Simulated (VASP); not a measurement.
# Sb7S (Pmmm) in VASP: single point with PBE

Aim: the single point of Sb7S with PBE.

All numbers are computed with VASP 6.6.1; they aren't measurements. Logs are shortened: lines on timing, memory, paths and dates and some standing lists are left out, and cuts for length are marked.

## Step 1: The cell of the first run

It takes space group Pmmm (No. 47, orthorhombic). Conventional cell: a = 3.397 Å, b = 8.016 Å, c = 8.799 Å, α = 90.00°, β = 90.00°, γ = 90.00°. Within 4.0 Å of Sb (site symmetry mmm) lie 14 Sb at 3.03 to 3.77 Å. Within 3.8 Å of Sb (site symmetry m) lie 1 S at 2.79 Å and 7 Sb at 2.90 to 3.77 Å. Sb (site symmetry m2m) has 7 Sb at 2.99 to 3.40 Å within 3.9 Å. Within 3.7 Å of S (site symmetry mmm) lie 4 Sb at 2.79 Å and 2 S at 3.40 Å.

The cell was generated, and may not be a known phase.

## Step 2: Single point, PBE

The input, INCAR:

```
SYSTEM = Sb7S
PREC = Accurate ; ENCUT = 500
EDIFF = 1E-6 ; ISMEAR = 0
SIGMA = 0.2 ; LREAL = .FALSE.
LASPH = .TRUE. ; NELM = 120
ALGO = Normal ; ISIF = 2
LWAVE = .FALSE. ; LCHARG = .FALSE.
GGA = PE ; NBANDS = 30
GGA_COMPAT = .FALSE.
```

The input, KPOINTS:

```
regular mesh
0
G
  4 2 2
  0 0 0
```

The input, POSCAR:

```
Sb7S
1.0
    3.3968379217      0.0000000000      0.0000000000
    0.0000000000      8.0155922639      0.0000000000
    0.0000000000      0.0000000000      8.7989061257
Sb S
7 1
Direct
    0.0000000000      0.0000000000      0.5000000000
    0.5000000000      0.7978189306      0.8350154745
    0.5000000000      0.7978189306      0.1649845255
    0.5000000000      0.2021810694      0.1649845255
    0.5000000000      0.2021810694      0.8350154745
    0.5000000000      0.3136849719      0.5000000000
    0.5000000000      0.6863150281      0.5000000000
    0.5000000000      0.5000000000      0.0000000000
```

Potentials or basis: VASP PAW PBE potentials, release 64 (Sb, S).

The run is started by

```sh
$ cat potpaw_PBE.64/Sb/POTCAR potpaw_PBE.64/S/POTCAR > POTCAR
$ mpirun -np 1 vasp_std > vasp.out
```

OUTCAR:

```text
SYSTEM = Sb7S
   PREC = Accurate
   ENCUT = 500
   EDIFF = 1E-6
   ISMEAR = 0
   LREAL = .FALSE.
   LASPH = .TRUE.
   NELM = 120
   ISIF = 2
   GGA = PE

 ion  position               nearest neighbor table
   1  0.000  0.000  0.500-   6 3.03   7 3.03   6 3.03   7 3.03   2 3.77   3 3.77   2 3.77   3 3.77
                             4 3.77   5 3.77   4 3.77   5 3.77
   2  0.500  0.798  0.835-   8 2.79   3 2.90   7 3.08   5 3.24   1 3.77   1 3.77
   3  0.500  0.798  0.165-   8 2.79   2 2.90   7 3.08   4 3.24   1 3.77   1 3.77
   4  0.500  0.202  0.165-   8 2.79   5 2.90   6 3.08   3 3.24   1 3.77   1 3.77
   5  0.500  0.202  0.835-   8 2.79   4 2.90   6 3.08   2 3.24   1 3.77   1 3.77
   6  0.500  0.314  0.500-   7 2.99   1 3.03   1 3.03   4 3.08   5 3.08
   7  0.500  0.686  0.500-   6 2.99   1 3.03   1 3.03   2 3.08   3 3.08
   8  0.500  0.500  0.000-   2 2.79   3 2.79   4 2.79   5 2.79

  LATTYP: Found a simple orthorhombic cell.
 ALAT       =     3.3968379217
 B/A-ratio  =     2.3597217320
 C/A-ratio  =     2.5903226261

  Lattice vectors:

 A1 = (   3.3968379217,   0.0000000000,   0.0000000000)
 A2 = (   0.0000000000,   8.0155922639,   0.0000000000)
 A3 = (   0.0000000000,   0.0000000000,   8.7989061257)

Analysis of symmetry for initial positions (statically):
=====================================================================
 Subroutine PRICEL returns:
 Original cell was already a primitive cell.

 Routine SETGRP: Setting up the symmetry group for a
 simple orthorhombic supercell.

 Subroutine GETGRP returns: Found  8 space group operations
 (whereof  8 operations were pure point group operations)
 out of a pool of  8 trial point group operations.

The static configuration has the point symmetry D_2h.

Analysis of symmetry for dynamics (positions and initial velocities):
=====================================================================
 Subroutine PRICEL returns:
 Original cell was already a primitive cell.

 Routine SETGRP: Setting up the symmetry group for a
 simple orthorhombic supercell.

 Subroutine GETGRP returns: Found  8 space group operations
 (whereof  8 operations were pure point group operations)
 out of a pool of  8 trial point group operations.

The dynamic configuration has the point symmetry D_2h.

 Subroutine INISYM returns: Found  8 space group operations
 (whereof  8 operations are pure point group operations),
 and found     1 'primitive' translations

----------------------------------------------------------------------------------------

                                     Primitive cell

  volume of cell :     239.5737

  direct lattice vectors                    reciprocal lattice vectors
     3.396837922  0.000000000  0.000000000     0.294391438  0.000000000  0.000000000
     0.000000000  8.015592264  0.000000000     0.000000000  0.124756845  0.000000000
     0.000000000  0.000000000  8.798906126     0.000000000  0.000000000  0.113650491

  length of vectors
     3.396837922  8.015592264  8.798906126     0.294391438  0.124756845  0.113650491

  position of ions in fractional coordinates (direct lattice)
     0.000000000  0.000000000  0.500000000
     0.500000000  0.797818931  0.835015474
     0.500000000  0.797818931  0.164984526
     0.500000000  0.202181069  0.164984526
     0.500000000  0.202181069  0.835015474
     0.500000000  0.313684972  0.500000000
     0.500000000  0.686315028  0.500000000
     0.500000000  0.500000000  0.000000000

  ion indices of the primitive-cell ions
   primitive index   ion index
                 1           1
                 2           2
                 3           3
                 4           4
                 5           5
                 6           6
                 7           7
                 8           8

----------------------------------------------------------------------------------------

 KPOINTS: regular mesh

Automatic generation of k-mesh.
 Grid dimensions read from file:
 generate k-points for:    4    2    2

 Generating k-lattice:

  Cartesian coordinates                     Fractional coordinates (reciprocal lattice)
     0.073597859  0.000000000  0.000000000     0.250000000  0.000000000  0.000000000
     0.000000000  0.062378422  0.000000000     0.000000000  0.500000000  0.000000000
     0.000000000  0.000000000  0.056825245     0.000000000  0.000000000  0.500000000

  Length of vectors
     0.073597859  0.062378422  0.056825245

  Shift w.r.t. Gamma in fractional coordinates (k-lattice)
     0.000000000  0.000000000  0.000000000

 Subroutine IBZKPT returns following result:
 ===========================================

 Found     12 irreducible k-points:

 Following reciprocal coordinates:
            Coordinates               Weight
  0.000000  0.000000  0.000000      1.000000
  0.250000  0.000000  0.000000      2.000000
  0.500000  0.000000  0.000000      1.000000
  0.000000  0.500000  0.000000      1.000000
  0.250000  0.500000  0.000000      2.000000
  0.500000  0.500000  0.000000      1.000000
  0.000000  0.000000  0.500000      1.000000
  0.250000  0.000000  0.500000      2.000000
  0.500000  0.000000  0.500000      1.000000
  0.000000  0.500000  0.500000      1.000000
  0.250000  0.500000  0.500000      2.000000
  0.500000  0.500000  0.500000      1.000000
   k-points           NKPTS =     12   k-points in BZ     NKDIM =     12   number of bands    NBANDS=     30
   number of dos      NEDOS =    301   number of ions     NIONS =      8
   total plane-waves  NPLWV = 107520
   dimension x,y,z NGX =    28 NGY =   60 NGZ =   64
   dimension x,y,z NGXF=    56 NGYF=  120 NGZF=  128
   ions per type =               7   1
   NGX,Y,Z   is equivalent  to a cutoff of  13.70, 12.44, 12.09 a.u.
   NGXF,Y,Z  is equivalent  to a cutoff of  27.41, 24.89, 24.18 a.u.
 SYSTEM =  Sb7S
   PREC   = accura    normal or accurate (medium, high low for compatibility)
   ISTART =      0    job   : 0-new  1-cont  2-samecut
   ICHARG =      2    charge: 1-file 2-atom 10-const
   ISPIN  =      1    spin polarized calculation?
   LNONCOLLINEAR =      F non collinear calculations
   LSORBIT =      F    spin-orbit coupling
   LASPH  =      T    aspherical Exc in radial PAW
   ENCUT  =  500.0 eV  36.75 Ry    6.06 a.u.   6.19 14.61 16.04*2*pi/ulx,y,z
   NELM   =    120;   NELMIN=  2; NELMDL= -5     # of ELM steps
   EDIFF  = 0.1E-05   stopping-criterion for ELM
   LREAL  =      F    real-space projection
   EDIFFG = 0.1E-04   stopping-criterion for IOM
   NSW    =      0    number of steps for IOM
   IBRION =     -1    ionic relax: 0-MD 1-quasi-New 2-CG
   NFREE  =      0    steps in history (QN), initial steepest desc. (CG)
   ISIF   =      2    stress and relaxation
   ISYM   =      2    0-nonsym 1-usesym 2-fastsym
   POTIM  = 0.5000    time-step for ionic-motion
   TEBEG  =    0.0;   TEEND  =   0.0 temperature during run
   PSTRESS=    0.0 pullay stress
   NELECT =      41.0000    total number of electrons
   NUPDOWN=      -1.0000    fix difference up-down
   EMIN   =  10.00;   EMAX   =-10.00  energy-range for DOS
   EFERMI =   0.00;   METHOD = LEGACY
   ISMEAR =     0;   SIGMA  =   0.20  broadening in eV -4-tet -1-fermi 0-gaus
   EFERMI_NEDOS =   21; number of points for ismear=-14 and -15
   IALGO  =     38    algorithm
   IMIX   =      4    mixing-type and parameters
     AMIX     =   0.40;   BMIX     =  1.00
     AMIX_MAG =   1.60;   BMIX_MAG =  1.00
  volume/ion in A,a.u.               =      29.95       202.09
  Fermi-wavevector in a.u.,A,eV,Ry     =   0.908915  1.717600 11.240123  0.826126
  Thomas-Fermi vector in A             =   2.032897
   LORBIT       =      0    0 simple, 1 ext, 2 COOP (PROOUT), +10 PAW based schemes
   GGA     = PE    functional components
   LHFCALC =     F    Hartree Fock is set to
   AEXX    =    0.0000 exact exchange contribution
   IVDW    =     0    specifies the selected vdW correction
   LEPSILON=     F    determine dielectric tensor
   LRPA    =     F    only Hartree local field effects (RPA)
 non-spin polarized calculation
 Gauss-broadening in eV      SIGMA  =   0.20
  energy-cutoff  :      500.00
  volume of cell :      239.57
 maximum number of plane-waves:      6108
 NGX is ok and might be reduce to    28

 number of electron      40.9999997 magnetization

 Free energy of the ion-electron system (eV)
  ---------------------------------------------------
  ext. energy  EPLUGINS =         0.00000000
  ---------------------------------------------------
  free energy    TOTEN  =       -31.43516510 eV

  energy without entropy =      -31.36460364  energy(sigma->0) =      -31.39988437

 E-fermi :   6.4141     XC(G=0):  -9.3724

 val. band max:        6.2472731915   @ k =   0.2500   0.0000   0.0000
 cond. band min:       6.4429659369   @ k =   0.2500   0.5000   0.5000
 fundamental gap:      0.1956927454
 Fermi energy:         6.4140951837

 k-point     1 :       0.0000    0.0000    0.0000
  band No.  band energies     occupation
      1      -6.8365      2.00000
      2      -5.8144      2.00000
      3      -4.5059      2.00000
      4      -3.5664      2.00000
      5      -3.3829      2.00000
      6      -3.0286      2.00000
[... 22 lines left out ...]
     29      10.4305      0.00000
     30      10.6099      0.00000

 k-point     2 :       0.2500    0.0000    0.0000
  band No.  band energies     occupation
      1      -6.4860      2.00000
      2      -5.1070      2.00000
      3      -3.8769      2.00000
      4      -3.0182      2.00000
      5      -2.7509      2.00000
      6      -2.3741      2.00000
[... 22 lines left out ...]
     29      10.5614      0.00000
     30      10.6242      0.00000

 k-point     3 :       0.5000    0.0000    0.0000
  band No.  band energies     occupation
      1      -6.1006      2.00000
      2      -3.5660      2.00000
      3      -2.9451      2.00000
      4      -2.5555      2.00000
      5      -2.0989      2.00000
      6      -1.7832      2.00000
[... 22 lines left out ...]
     29       8.7904      0.00000
     30       9.9630      0.00000

 k-point     4 :       0.0000    0.5000    0.0000
  band No.  band energies     occupation
      1      -6.7145      2.00000
      2      -5.8364      2.00000
      3      -4.8312      2.00000
      4      -4.2927      2.00000
      5      -3.2553      2.00000
      6      -2.4997      2.00000
[... 22 lines left out ...]
     29      10.5716      0.00000
     30      10.8629      0.00000

 k-point     5 :       0.2500    0.5000    0.0000
  band No.  band energies     occupation
      1      -6.4090      2.00000
      2      -5.0891      2.00000
      3      -4.1865      2.00000
      4      -3.6784      2.00000
      5      -2.6152      2.00000
      6      -1.9415      2.00000
[... 22 lines left out ...]
     29       9.6033      0.00000
     30      10.4987      0.00000
[... 130 lines left out ...]
     29       9.6373      0.00000
     30       9.9189      0.00000

 k-point    10 :       0.0000    0.5000    0.5000
  band No.  band energies     occupation
      1      -6.6930      2.00000
      2      -5.6610      2.00000
      3      -4.9176      2.00000
      4      -4.8959      2.00000
      5      -2.8864      2.00000
      6      -2.4659      2.00000
[... 22 lines left out ...]
     29      10.2326      0.00000
     30      10.3360      0.00000

 k-point    11 :       0.2500    0.5000    0.5000
  band No.  band energies     occupation
      1      -6.3953      2.00000
      2      -4.8697      2.00000
      3      -4.3080      2.00000
      4      -4.2528      2.00000
      5      -2.3432      2.00000
      6      -1.9243      2.00000
[... 22 lines left out ...]
     29       8.9037      0.00000
     30       9.5238      0.00000

 k-point    12 :       0.5000    0.5000    0.5000
  band No.  band energies     occupation
      1      -6.0541      2.00000
      2      -3.4565      2.00000
      3      -3.2026      2.00000
      4      -2.8922      2.00000
      5      -2.5242      2.00000
      6      -1.5064      2.00000
[... 22 lines left out ...]
     29       9.4863      0.00000
     30       9.6186      0.00000

------------------------ aborting loop because EDIFF is reached ----------------------------------------

  FORCE on cell =-STRESS in cart. coord.  units (eV):
  Direction    XX          YY          ZZ          XY          YZ          ZX
  --------------------------------------------------------------------------------------
  -------------------------------------------------------------------------------------
  Total       -0.1615953      0.1490481      0.8545073      0.0000000      0.0000000      0.0000000
  in kB       -1.0806873      0.9967767      5.7146186      0.0000000      0.0000000      0.0000000
  external PRESSURE =       1.8769027 kB  Pullay stress =       0.0000000 kB

 VOLUME and BASIS-vectors are now :
 -----------------------------------------------------------------------------
  energy-cutoff  :      500.00
  volume of cell :      239.57
      direct lattice vectors                 reciprocal lattice vectors
     3.396837922  0.000000000  0.000000000     0.294391438  0.000000000  0.000000000
     0.000000000  8.015592264  0.000000000     0.000000000  0.124756845  0.000000000
     0.000000000  0.000000000  8.798906126     0.000000000  0.000000000  0.113650491

 POSITION                                       TOTAL-FORCE (eV/Angst)
 -----------------------------------------------------------------------------------
      0.00000      0.00000      4.39945        -0.000000      0.000000      0.000000
      1.69842      6.39499      7.34722        -0.000000     -0.008110     -0.005914
      1.69842      6.39499      1.45168         0.000000     -0.008110      0.005914
      1.69842      1.62060      1.45168        -0.000000      0.008110      0.005914
      1.69842      1.62060      7.34722        -0.000000      0.008110     -0.005914
      1.69842      2.51437      4.39945        -0.000000     -0.016428      0.000000
      1.69842      5.50122      4.39945        -0.000000      0.016428      0.000000
      1.69842      4.00780      0.00000        -0.000000      0.000000      0.000000
 -----------------------------------------------------------------------------------
    total drift:                               -0.000000      0.000000     -0.000000

  FREE ENERGIE OF THE ION-ELECTRON SYSTEM (eV)
  ---------------------------------------------------
  free  energy   TOTEN  =       -31.4351650950 eV

  energy  without entropy=      -31.3646036393  energy(sigma->0) =      -31.39988437
```

Wall time 1.9 min (1 thread of Intel Xeon 8481C, shared host); peak memory 0.34 GiB.

What came out:

```yaml
Free_energy: -31.4352 eV
Pressure: 0.2 GPa
Largest_force: 0.016 eV/Å
Band_gap_on_the_k_mesh: zero (an odd number of electrons rules out a gap without spin polarisation)
```

Forces in eV/Å, atoms in the order of the input:
```
Sb   0.000  0.000  0.000
Sb   0.000 -0.008 -0.006
Sb   0.000 -0.008  0.006
Sb   0.000  0.008  0.006
Sb   0.000  0.008 -0.006
Sb   0.000 -0.016  0.000
Sb   0.000  0.016  0.000
S    0.000  0.000  0.000
```

Stress tensor (GPa, compression positive):
```
-0.11  0.00  0.00
 0.00  0.10  0.00
 0.00  0.00  0.57
```

Caveat: the k points lie up to 0.46 Å⁻¹ apart, too coarse for converged energies and pressures of a metal; spin-orbit coupling is left out, which moves the levels of the heavy elements; an odd number of electrons without spin polarisation forces a metal; a magnetic or distorted state may lie lower.

The gap in the log of VASP goes by the Fermi energy; the results here count the filled bands.